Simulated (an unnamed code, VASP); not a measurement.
# ZnSe: VASP beside the unnamed code

Contents of INCAR:

```
SYSTEM = ZnSe
ALGO = Normal
EDIFF = 1E-7
EDIFFG = -0.005
ENCUT = 500
GGA_COMPAT = .FALSE.
IBRION = 2
ISIF = 3
ISMEAR = 0
LASPH = .TRUE.
LCHARG = .FALSE.
LREAL = .FALSE.
LWAVE = .FALSE.
NELM = 120
NELMIN = 4
NSW = 100
PREC = Accurate
SIGMA = 0.02
```

KPOINTS

```
k-points
0
G
  8 8 8
  0 0 0
```

The input POSCAR:

```
ZnSe
1.0
    0.0000000000      2.8338000000      2.8338000000
    2.8338000000      0.0000000000      2.8338000000
    2.8338000000      2.8338000000      0.0000000000
Zn Se
1 1
Direct
    0.0000000000      0.0000000000      0.0000000000
    0.7500000000      0.7500000000      0.7500000000
```

Input for the unnamed code:

```yaml
crystal:
  lattice:
    - [0.0, 2.8338, 2.8338]
    - [2.8338, 0.0, 2.8338]
    - [2.8338, 2.8338, 0.0]
  atoms:
    - { symbol: Zn, position: [0.0, 0.0, 0.0] }
    - { symbol: Se, position: [0.75, 0.75, 0.75] }
basis:
  ecutwfc: 520.0
kpoints:
  mp_grid: { grid: [8, 8, 8] }
hamiltonian:
  xc: lda
  pseudopotentials: { kind: paw, paw: { folder: soft_1 } }
scf:
  occupations: { method: gaussian, width: 0.02 }
output:
  forces: true
  stress: true
  eigenvalues: true
  write_density: true
  write_potential: true
  elf: true
  volumetric_format: npy
relax:
  adjacent_minimum: "off"
  f_tol: 0.005
  max_steps: 80
  cell: { stress_tol: 0.05 }
```

Alike in both runs: task relaxation of cell and atoms; functional LDA; k mesh 8 × 8 × 8; occupations gaussian, width 0.02 eV; no spin polarisation.

|  | VASP | unnamed code |
| --- | --- | --- |
| version | VASP 6.6.1 | unnamed code |
| potentials or method | VASP PAW LDA potentials, release 64 (Zn, Se) | scalar-relativistic, plane waves, PAW |
| plane-wave cutoff (eV) | 500 | 520 |
| valence electrons in the cell | 18 | 28 |

The unnamed code gave:

| Property | Result |
| --- | --- |
| gap on the k mesh at the Fermi level, each at its own relaxed structure (eV) | 1.25 |
| relaxed volume (Å³/atom) | 21.57 |
| relaxed length of the cell vector where the two differ most in proportion (Å) | 3.937 |

**Question.** What did VASP give for the same quantities?

**Answer.** gap on the k mesh at the Fermi level, each at its own relaxed structure (eV): 1.27; relaxed volume (Å³/atom): 21.68; relaxed length of the cell vector where the two differ most in proportion (Å): 3.944.

The unnamed code warns that its potentials were made for another functional, while VASP's fit it. LDA's correlation is that of Perdew and Zunger in VASP and of Perdew and Wang (1992) in the unnamed code. VASP's potentials hold 18 valence electrons a cell and the unnamed code's 28, so a difference there can come from the potentials and not from the codes.

Time and hardware:

- unnamed code: 36 s of wall time on 1 thread of an Arm Neoverse N1, started by `dft run input.yaml --threads 1 --pin off --max-ram 2048MiB --backend cpu --events-out ev --progress --plain --runs-dir out`.

Each run was timed once on a host shared with other jobs, which can slow it. The unnamed code's time covers its whole relaxation, of 5 steps. The unnamed code was a development build.
